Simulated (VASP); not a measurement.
Set up this calculation in VASP 6.6.1, as the native input.

```yaml
Task: single point
Functional: PBE
Potentials_or_basis: VASP PAW PBE potentials, release 64 (Ga_d, Se, F)
Cutoff: 600 eV
k_mesh: 4 × 4 × 4
Occupations: gaussian, width 0.15 eV
Spin: no spin polarisation
Dipole_correction: no
Further_INCAR_settings: ALGO = Normal; EDIFF = 1e-06; NBANDS = 20
```

The structure of GaSeF lies in POSCAR:

```
GaSeF
1.0
    3.6052890942      0.0000000000      0.0000000000
    0.0000000000      3.6052890942      0.0000000000
    0.0000000000      0.0000000000      5.1510383655
Ga Se F
1 1 1
Direct
    0.5000000000      0.5000000000      0.5000000000
    0.5000000000      0.5000000000      0.0000000000
    0.0000000000      0.0000000000      0.0000000000
```

The cell was generated, and may not be a known phase.

These files were run (other wordings do the same):

INCAR

```
PREC     = Accurate       # precision mode
ENCUT    = 600            # plane-wave cutoff, eV
EDIFF    = 1E-6           # SCF threshold, eV
ISMEAR   = 0              # smearing method
SIGMA    = 0.15           # smearing width, eV
LREAL    = False          # projectors in reciprocal space
LASPH    = True           # aspherical terms in the spheres
NELM     = 120            # most SCF steps
ALGO     = Normal         # electronic algorithm
ISIF     = 2              # what is computed and relaxed
LWAVE    = False          # write WAVECAR
LCHARG   = True           # write CHGCAR
GGA      = PE             # functional
LELF     = True           # ELF
LVHAR    = True         
NBANDS   = 20             # bands
GGA_COMPAT= False
```

KPOINTS

```
regular mesh
0
Gamma
  4 4 4
```

Potentials or basis: VASP PAW PBE potentials, release 64 (Ga_d, Se, F).

Run with:

```sh
$ cat potpaw_PBE.64/Ga_d/POTCAR potpaw_PBE.64/Se/POTCAR potpaw_PBE.64/F/POTCAR > POTCAR
$ mpirun -np 1 vasp_std > vasp.out
```

Results of the run:

| Item | Value |
| --- | --- |
| Pressure | -0.1 GPa |
| Band gap on the k mesh | zero (bands 13 and 14 overlap by 1.38 eV) |

Caveat: the k points lie up to 0.44 Å⁻¹ apart, too coarse for converged energies and pressures of a metal.

Run time: 35 s on 1 thread of Intel Xeon 8481C, with other jobs on the host, peak memory 0.2 GiB.
